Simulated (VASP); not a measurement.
A run of VASP 6.6.1 is set up as follows.

The input INCAR:

```
SYSTEM = MgO
  PREC = Accurate
  ENCUT = 600
  EDIFF = 1E-6
  ISMEAR = -1
  SIGMA = 0.05
  LREAL = .False.
  LASPH = .True.
  NELM = 120
  ALGO = Normal
  ISIF = 2
  LWAVE = .False.
  LCHARG = .True.
  GGA = PE
  LELF = .True.
  LVHAR = .True.
  NBANDS = 11
  GGA_COMPAT = .False.
```

KPOINTS

```
Automatic mesh
0
Gamma
  15 15 15
  0 0 0
```

Contents of POSCAR:

```
MgO
1.0
    0.0000000000      2.0835217649      2.0835217649
    2.0835217649      0.0000000000      2.0835217649
    2.0835217649      2.0835217649      0.0000000000
Mg O
1 1
Direct
    0.0000000000      0.0000000000      0.0000000000
    0.5000000000      0.5000000000      0.5000000000
```

Potentials or basis: VASP PAW PBE potentials, release 64 (Mg, O).

The run is started by

```console
$ cat potpaw_PBE.64/Mg/POTCAR potpaw_PBE.64/O/POTCAR > POTCAR
$ mpirun -np 1 vasp_std > vasp.out
```

Task: Predict the band gap on the k mesh.

Result: 5.05 eV.

Task: What does it give for the pressure?

Result: 9.5 GPa.

Caveat: the cell stands under pressure; an odd mesh through Γ misses points on the zone boundary, where band edges can lie.

Time and hardware: the PBE single point behind this (2 atoms in its input) took 15 s of wall time on one MPI rank of Intel Xeon 8481C. The host was shared, so the time is rough.
